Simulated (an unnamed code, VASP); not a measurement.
# Two plane-wave programs on Te2Mo

```
Te Mo
1.0
     3.54213    0.00000    0.00000
    -1.77106    3.06757    0.00000
     0.00000    0.00000   14.17664
Te Mo
4 2
Direct
  0.33333 0.66667 0.62341
  0.66667 0.33333 0.12341
  0.33333 0.66667 0.87659
  0.66667 0.33333 0.37659
  0.33333 0.66667 0.25000
  0.66667 0.33333 0.75000
```

Alike in both runs: task single point; functional r2SCAN; k mesh 12 × 12 × 2; no spin polarisation.

|  | VASP | unnamed code |
| --- | --- | --- |
| version | VASP 6.6.1 | unnamed code |
| potentials or method | VASP PAW PBE potentials, release 64 (Te, Mo_sv) | plane waves, PAW |
| plane-wave cutoff (eV) | 550 | 500 |
| occupations | gaussian, width 0.01 eV | fixed |
| valence electrons in the cell | 52 | 92 |

The unnamed code gave:

```
gap on the k mesh at the Fermi level (eV)                     : 0.93
pressure (GPa)                                                : 1.2
traceless stress, the component that is largest in VASP (GPa) : -0.07
rms of the force components (eV/Å)                            : 0.016
```

Question: Estimate VASP's values.

Answer: gap on the k mesh at the Fermi level (eV): 0.93; pressure (GPa): 1.3; traceless stress, the component that is largest in VASP (GPa): -0.01; rms of the force components (eV/Å): 0.004.

VASP's potentials were made for PBE, not for r2SCAN. Atom by atom the forces differ by 0.012 eV/Å (rms over components). VASP's potentials hold 52 valence electrons a cell and the unnamed code's 92, so a difference there can come from the potentials and not from the codes.

Neither program's run includes spin-orbit coupling.

How long it took:

|  | VASP | unnamed code |
| --- | --- | --- |
| wall time | not given | 43 s |
| run on | 1 core | 2 threads |
| processor | virtual AMD Turin | Intel Xeon at 2.5 GHz (Skylake/Cascade Lake) |
| launch command | `mpirun -np 1 vasp_std > vasp.out` | `dft run input.yaml --threads 2 --pin off --max-ram 3686MiB --backend cpu --events-out ev --progress --plain --runs-dir out` |

Each time is that of a single run on a host shared with other jobs, which can slow it. A run may also have computed things that aren't shown. The unnamed code was a development build.
